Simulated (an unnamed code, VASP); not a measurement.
# One calculation of Cr3As2, two programs

```
Cr As
1.0
     4.11545    0.00000    0.00000
    -2.05772    3.56408    0.00000
     0.00000    0.00000    6.39499
Cr As
3 2
Direct
  0.66667 0.33333 0.20006
  0.33333 0.66667 0.19070
  0.66667 0.33333 0.60418
  0.33333 0.66667 0.70576
  0.00000 0.00000 0.31711
```

Alike in both runs: task relaxation of cell and atoms; functional PBE; k mesh 5 × 5 × 3; occupations gaussian, width 0.2 eV; collinear spin.

```csv
,VASP,unnamed code
version,VASP 6.6.1,unnamed code
potentials or method,"VASP PAW PBE potentials, release 64 (Cr_pv, As)","scalar-relativistic, plane waves, PAW"
plane-wave cutoff (eV),500,420
valence electrons in the cell,46,72
```

|  | VASP | unnamed code | unnamed code less VASP |
| --- | --- | --- | --- |
| gap on the k mesh at the Fermi level, each at its own relaxed structure (eV) | none | none | - |
| net moment per atom (μB) | 0.02 | 0.02 | -0.004 |
| size of the moment on the site where the two differ most (μB) | 1.80 | 1.59 | -0.217 |
| relaxed volume (Å³/atom) | 14.33 | 14.34 | +0.010 |
| relaxed length of the cell vector where the two differ most in proportion (Å) | 4.980 | 4.984 | +0.0041 |

Site moments also hang on the region over which each program counts them. A gap of «none» marks a metal or a gap that the smearing closes. VASP's potentials hold 46 valence electrons a cell and the unnamed code's 72, so a difference there can come from the potentials and not from the codes. The unnamed code's warnings: seeded moment not kept.

Noted on VASP's run: the volume moved by over 15 %.

Run times:

|  | VASP | unnamed code |
| --- | --- | --- |
| wall time | not given | 5.5 min |
| run on | 1 core | 1 thread |
| processor | virtual AMD Turin | Arm Neoverse V1 |
| launch command | `mpirun -np 1 vasp_std > vasp.out` | `dft run input.yaml --threads 1 --pin off --max-ram 2560MiB --backend cpu --events-out ev --progress --plain --runs-dir out` |

Each time is that of a single run on a host shared with other jobs, which can slow it. The unnamed code's time covers its whole relaxation, of 16 steps. The unnamed code was a development build.
